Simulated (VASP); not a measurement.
Here is a VASP 6.6.1 calculation.

File INCAR:

```
ALGO = Normal
EDIFF = 1E-6
ENCUT = 600
GGA = PE
GGA_COMPAT = False
ISIF = 2
ISMEAR = 0
LASPH = True
LCHARG = False
LREAL = False
LWAVE = False
NBANDS = 28
NELM = 120
PREC = Accurate
SIGMA = 0.15
```

Contents of KPOINTS:

```
k-points
0
Gamma
  3 3 2
```

Contents of POSCAR:

```
MgSn2N2
1.0
    3.5740889208     -0.0088234374      0.0122553570
   -1.7769009085      3.0850087318     -0.0066071505
   -0.0395067250     -0.0437754750      8.1414392383
Mg Sn N
1 2 2
Direct
    0.5000000000      0.5000000000      0.0000000000
    0.8341743642      0.1679791122      0.6345405216
    0.1658256358      0.8320208878      0.3654594784
    0.8364370278      0.1717963749      0.8766350954
    0.1635629722      0.8282036251      0.1233649046
```

Potentials or basis: VASP PAW PBE potentials, release 64 (Mg, Sn_d, N).

The run is started by

```console
$ cat potpaw_PBE.64/Mg/POTCAR potpaw_PBE.64/Sn_d/POTCAR potpaw_PBE.64/N/POTCAR > POTCAR
$ mpirun -np 1 vasp_std > vasp.out
```

Q: What does it give for the band gap on the k mesh?

A: Zero (bands 20 and 21 overlap by 1.51 eV).

Q: Estimate the largest force.

A: 0.032 eV/Å.

Stress tensor (GPa, compression positive):
```
-0.34  0.01  0.00
 0.01 -0.35 -0.03
 0.00 -0.03 -0.08
```

Caveat: the k points lie up to 0.68 Å⁻¹ apart, too coarse for converged energies and pressures of a metal; spin-orbit coupling is left out, which moves the levels of the heavy elements.

Cost: the PBE single point behind this (5 atoms in its input) took 54 s of wall time on one MPI rank of Intel Xeon (Emerald Rapids). The host was shared with other jobs.
